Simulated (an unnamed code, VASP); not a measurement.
# One calculation of AlN, two programs

```
Al N
1.0
     3.90068    0.00000    0.00000
     1.26125    3.69114    0.00000
     1.26125    0.90188    3.57927
Al N
3 3
Cartesian
  5.0432 3.6063 1.6218
  1.3800 2.1393 0.4786
  1.3800 0.9868 1.9575
  5.0432 2.4538 3.1007
  3.9526 3.9789 3.1007
  2.4705 0.6141 0.4786
```

Alike in both runs: task relaxation of cell and atoms; functional PBE; k mesh 6 × 6 × 6; occupations gaussian, width 0.1 eV; no spin polarisation.

```csv
,VASP,unnamed code
version,VASP 6.6.1,unnamed code
potentials or method,"VASP PAW PBE potentials, release 64 (Al, N), cutoff 600 eV","scalar-relativistic, plane waves, PAW"
valence electrons in the cell,24,24
```

|  | VASP | unnamed code | unnamed code less VASP |
| --- | --- | --- | --- |
| gap on the k mesh at the Fermi level, each at its own relaxed structure (eV) | 2.73 | 4.43 | +1.708 |
| relaxed volume (Å³/atom) | 12.63 | 8.43 | -4.209 |
| relaxed cell length with the largest relative difference (Å) | 3.365 | 2.879 | -0.4865 |

Noted on VASP's run: the volume moved by over 15 %.

Cost of the runs:

- unnamed code: 6.1 min of wall time on 1 thread of an Arm Neoverse V1, started by `dft run input.yaml --threads 1 --pin off --max-ram 2560MiB --backend cpu --events-out ev --progress --plain --runs-dir out`.

Each time is that of a single run on a host shared with other jobs, which can slow it. The unnamed code's time covers its whole relaxation, of 30 steps. The unnamed code was a development build. These times show the scale of the cost.
